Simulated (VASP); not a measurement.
Here is a VASP 6.6.1 calculation.

INCAR

```
PREC = Accurate ; ENCUT = 600
EDIFF = 1E-6 ; ISMEAR = 0
SIGMA = 0.1 ; LREAL = False
LASPH = True ; NELM = 120
ALGO = Normal ; ISIF = 2
LWAVE = False ; LCHARG = False
GGA = PE ; NBANDS = 18
GGA_COMPAT = False
```

Contents of KPOINTS:

```
regular mesh
0
Gamma
  6 6 4
```

POSCAR

```
AlNi2
1.0
    2.6360808617      0.0000000000      0.0000000000
   -1.3180404309      2.2829129926      0.0000000000
    0.0000000000      0.0000000000      6.1923006195
Al Ni
1 2
Direct
    0.0000000000      0.0000000000      0.0000000000
    0.3333333333      0.6666666667      0.6926157316
    0.3333333333      0.6666666667      0.3073842684
```

Potentials or basis: VASP PAW PBE potentials, release 64 (Al, Ni).

Run with:

```sh
$ cat potpaw_PBE.64/Al/POTCAR potpaw_PBE.64/Ni/POTCAR > POTCAR
$ mpirun -np 1 vasp_std > vasp.out
```

Task: Estimate the largest force.

Result: 0.023 eV/Å.

Task: What does it give for the band gap on the k mesh?

Result: Zero (an odd number of electrons rules out a gap without spin polarisation).

Task: Estimate the pressure.

Result: 0.2 GPa.

Forces on the atoms (eV/Å):
```
Al   0.000  0.000  0.000
Ni   0.000  0.000 -0.023
Ni   0.000  0.000  0.023
```

Caveat: the k points lie up to 0.46 Å⁻¹ apart, too coarse for converged energies and pressures of a metal. Spin polarisation is off, so any magnetic state and its effect on volume and gap are missing.

The PBE single point behind this (3 atoms in its input) took 29 s on one MPI rank of AMD EPYC 7R13. The host was shared with other jobs, which can slow a run.
